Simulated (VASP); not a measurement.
Runs of VASP 6.6.1 on SiC. The structure is that of space group F-43m (No. 216), or close to it. The cells are those of the table. 

```csv
task,cell,k mesh,gap on the mesh (eV),pressure (GPa)
single point,"a = 2.638 Å, angles 60.0°, 2 atoms",16 × 16 × 16,1.27,248.5
relaxation of cell and atoms,"relaxed to 125 GPa from a = 2.779 Å, angles 60.0°, 2 atoms",12 × 12 × 12,1.47,125.0
single point,"a = 2.779 Å, angles 60.0°, 2 atoms",12 × 12 × 12,1.47,124.1
single point,"a = 2.779 Å, angles 60.0°, 2 atoms",16 × 16 × 16,(a),124.1
```

Alike in all rows: level r2SCAN; potentials or basis VASP PAW PBE potentials, release 64 (Si, C); no spin polarisation; cutoff (eV) 660; smearing gaussian 0.02 eV.

Question: Fill in the values left out.

Answer: (a) 1.46.

Caveats: the PAW data sets were made with another functional, which shifts forces and pressure a little; the cell stands under pressure (at least some runs); the cell is relaxed towards a set pressure, so the run minimises the enthalpy, not the energy (at least some runs).

A k mesh can miss the band edges.

Wall time of the runs with 2 atoms in the input: r2SCAN single point (3 runs), 50 to 93 s each; r2SCAN cell relaxation, 2 min. They ran on one MPI rank of Intel Xeon 8481C. Launch command: `mpirun -np 1 vasp_std > vasp.out`. Each time covers all that its run computed. The hosts were shared, so the times are rough.
